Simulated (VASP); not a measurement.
Wanted: the native input for a VASP 6.6.1 run.

- Task: single point
- Functional: PBE
- Potentials or basis: VASP PAW PBE potentials, release 64 (Sb, Pd, Se)
- Cutoff: 500 eV
- k mesh: 6 × 6 × 6
- Occupations: fermi-dirac, width 0.0118 eV
- Spin: no spin polarisation
- Dipole correction: no
- Further INCAR settings: ALGO = Normal; EDIFF = 1e-06; NBANDS = 26

The structure of Sb2Pd2Se lies in POSCAR:

```
Sb2Pd2Se
1.0
    1.9190266000      3.3238470100      0.0000000000
   -1.9190266000      3.3238470100      0.0000000000
    0.0000000000     -2.2158983500      9.1451598400
Sb Pd Se
2 2 1
Direct
    0.3942000000      0.3942000000      0.1826000000
    0.6058000000      0.6058000000      0.8174000000
    0.7854000000      0.7854000000      0.3562000000
    0.2146000000      0.2146000000      0.6438000000
    0.0000000000      0.0000000000      0.0000000000
```

The input as run:

INCAR

```
  ALGO = Normal
  EDIFF = 1E-6
  ENCUT = 500
  GGA = PE
  GGA_COMPAT = F
  ISIF = 2
  ISMEAR = -1
  LASPH = T
  LCHARG = F
  LREAL = F
  LWAVE = F
  NBANDS = 26
  NELM = 120
  PREC = Accurate
  SIGMA = 0.0118
```

KPOINTS

```
k-points
0
Gamma
  6 6 6
```

Potentials or basis: VASP PAW PBE potentials, release 64 (Sb, Pd, Se).

Launch:

```console
$ cat potpaw_PBE.64/Sb/POTCAR potpaw_PBE.64/Pd/POTCAR potpaw_PBE.64/Se/POTCAR > POTCAR
$ mpirun -np 1 vasp_std > vasp.out
```

Results of the run:

* Pressure: 1.7 GPa
* Largest force: 2.666 eV/Å
* Band gap on the k mesh: zero (bands 18 and 19 overlap by 1.07 eV)

Caveat: spin-orbit coupling is left out, which moves the levels of the heavy elements; forces of over 1 eV/Å act on the atoms, so gaps and moduli don't describe the material at rest.

Wall time 100 s on 1 thread of Intel Xeon 8481C (shared host), peak memory 0.27 GiB.
